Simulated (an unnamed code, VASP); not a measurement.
**AlNi3: VASP beside the unnamed code**

File INCAR:

```
ALGO     = Fast           # electronic algorithm
EDIFF    = 1E-7           # SCF threshold, eV
ENCUT    = 520            # plane-wave cutoff, eV
GGA      = PS             # functional
ISIF     = 2              # what is computed and relaxed
ISMEAR   = 0              # smearing method
LASPH    = T              # aspherical terms in the spheres
LCHARG   = F              # write CHGCAR
LREAL    = F              # projectors in reciprocal space
LWAVE    = F              # write WAVECAR
NBANDS   = 24             # bands
NELM     = 80             # most SCF steps
PREC     = Accurate       # precision mode
SIGMA    = 0.1            # smearing width, eV
```

KPOINTS

```
k-points
0
Gamma
  14 14 14
```

File POSCAR:

```
AlNi3
1.0
    0.0000000000      2.8018887551      2.8018887551
    2.8018887551      0.0000000000      2.8018887551
    2.8018887551      2.8018887551      0.0000000000
Al Ni
1 3
Direct
    0.5000000000      0.5000000000      0.5000000000
    0.2500000000      0.2500000000      0.2500000000
    0.0000000000      0.0000000000      0.0000000000
    0.7500000000      0.7500000000      0.7500000000
```

Input for the unnamed code:

```yaml
crystal:
  lattice:
    - [0.0, 2.8018887551, 2.8018887551]
    - [2.8018887551, 0.0, 2.8018887551]
    - [2.8018887551, 2.8018887551, 0.0]
  atoms:
    - { symbol: Al, position: [0.5, 0.5, 0.5] }
    - { symbol: Ni, position: [0.25, 0.25, 0.25] }
    - { symbol: Ni, position: [0.0, 0.0, 0.0] }
    - { symbol: Ni, position: [0.75, 0.75, 0.75] }
basis:
  ecutwfc: 420
kpoints:
  mp_grid: { grid: [14, 14, 14] }
hamiltonian:
  xc: pbesol
scf:
  occupations: { method: gaussian, width: 0.1 }
output:
  forces: true
  stress: true
  eigenvalues: true
  populations: true
```

Alike in both runs: task single point; functional PBEsol; k mesh 14 × 14 × 14; occupations gaussian, width 0.1 eV; no spin polarisation.

|  | VASP | unnamed code |
| --- | --- | --- |
| version | VASP 6.6.1 | unnamed code |
| potentials or method | VASP PAW PBE potentials, release 64 (Al, Ni) | scalar-relativistic, plane waves, PAW |
| plane-wave cutoff (eV) | 520 | 420 |
| valence electrons in the cell | 33 | 57 |

The unnamed code gave:

| Quantity | Value |
| --- | --- |
| gap on the k mesh at the Fermi level (eV) | none |
| pressure (GPa) | -0.7 |

**Question.** Estimate VASP's values.

**Answer.** gap on the k mesh at the Fermi level (eV): none; pressure (GPa): -0.6.

VASP's potentials were made for PBE, not for PBEsol. A gap of «none» marks a metal or a gap that the smearing closes. VASP's potentials hold 33 valence electrons a cell and the unnamed code's 57, so a difference there can come from the potentials and not from the codes.

Run times:

|  | VASP | unnamed code |
| --- | --- | --- |
| wall time | not given | 19 s |
| run on | 1 core | 1 thread |
| processor | Intel Xeon 6975P-C (Granite Rapids) | Intel Xeon at 2.5 GHz (Skylake/Cascade Lake) |
| launch command | `mpirun -np 1 vasp_std > vasp.out` | `dft run input.yaml --threads 1 --pin off --max-ram 2560MiB --backend cpu --events-out ev --progress --plain --runs-dir out` |

Each run was timed once on a host shared with other jobs, which can slow it. A time includes anything else that the run computed. The unnamed code was a development build. These times show the scale of the cost.
